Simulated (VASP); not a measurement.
TaSi2, 9 atoms in the cell. The structure is hexagonal, space group P6_222 (No. 180). The conventional cell has a = 4.642 Å, b = 4.642 Å, c = 6.884 Å, α = 90.00°, β = 90.00°, γ = 120.00°. Ta (site symmetry 222) has 10 Si at 2.65 to 2.74 Å and 4 Ta at 3.26 Å within 3.5 Å. Within 3.4 Å of Si (site symmetry 2) lie 9 Si at 2.56 to 3.34 Å and 5 Ta at 2.65 to 2.74 Å.  This cell differs from its parent crystal: strain -0.025 along x and y, +0.050 along z.

* Program: VASP 6.6.1
* Task: single point
* Functional: PBEsol
* Potentials or basis: VASP PAW PBE potentials, release 64 (Ta_pv, Si)
* Cutoff: 520 eV
* k mesh: 12 × 12 × 6
* Occupations: gaussian, width 0.15 eV
* Spin: no spin polarisation
* Dipole correction: no
* Further INCAR settings: ALGO = Normal; EDIFF = 1e-07; NBANDS = 38

Potentials or basis: VASP PAW PBE potentials, release 64 (Ta_pv, Si).

Launch:

```bash
$ cat potpaw_PBE.64/Ta_pv/POTCAR potpaw_PBE.64/Si/POTCAR > POTCAR
$ mpirun -np 1 vasp_std > vasp.out
```

Hardware: 1 thread of Intel Xeon 8259CL, on a shared host.

Q: Estimate the wall time of this run.

A: Run time: 15 min on 1 thread of Intel Xeon 8259CL, on a shared host, peak memory 0.4 GiB. Counts: scf iterations 14, k points 76.
